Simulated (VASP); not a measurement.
Write the native input for VASP 6.6.1 that does the following.

```
Task                   : single point
Functional             : PBE
Potentials or basis    : VASP PAW PBE potentials, release 64 (Hf_pv, Ta_pv, N)
Cutoff                 : 600 eV
k mesh                 : 4 × 4 × 4
Occupations            : gaussian, width 0.15 eV
Spin                   : no spin polarisation
Dipole correction      : no
Further INCAR settings : ALGO = Normal; EDIFF = 1e-06; NBANDS = 35
```

The structure of HfTa2N4 lies in POSCAR:

```
HfTa2N4
1.0
   -2.8720359615      2.8720359615      3.1554667193
    2.8720359615     -2.8720359615      3.1554667193
    2.8720359615      2.8720359615     -3.1554667193
Hf Ta N
1 2 4
Direct
    0.0000000000      0.0000000000      0.0000000000
    0.0000000000      0.5000000000      0.5000000000
    0.5000000000      0.0000000000      0.5000000000
    0.8218670410      0.3181206204      0.0000000000
    0.3181206204      0.8218670410      0.0000000000
    0.6818793796      0.6818793796      0.5037464205
    0.1781329590      0.1781329590      0.4962535795
```

The cell was generated, and may not be a known phase.

One way to write it, as run:

INCAR

```
  PREC = Accurate
  ENCUT = 600
  EDIFF = 1E-6
  ISMEAR = 0
  SIGMA = 0.15
  LREAL = False
  LASPH = True
  NELM = 120
  ALGO = Normal
  ISIF = 2
  LWAVE = False
  LCHARG = True
  GGA = PE
  LELF = True
  LVHAR = True
  NBANDS = 35
  GGA_COMPAT = False
```

KPOINTS

```
regular mesh
0
Gamma
  4 4 4
```

Potentials or basis: VASP PAW PBE potentials, release 64 (Hf_pv, Ta_pv, N).

Command:

```console
$ cat potpaw_PBE.64/Hf_pv/POTCAR potpaw_PBE.64/Ta_pv/POTCAR potpaw_PBE.64/N/POTCAR > POTCAR
$ mpirun -np 1 vasp_std > vasp.out
```

Results of the run:

| Quantity | Value |
| --- | --- |
| Pressure | -0.3 GPa |
| Largest force | 0.119 eV/Å |
| Band gap on the k mesh | zero (bands 26 and 27 overlap by 0.48 eV) |

Caveat: the k points lie up to 0.37 Å⁻¹ apart; spin-orbit coupling is left out, which moves the levels of the heavy elements.

Wall time 110 s on 1 thread of Intel Xeon 8481C, with other jobs on the host, peak memory 0.28 GiB.
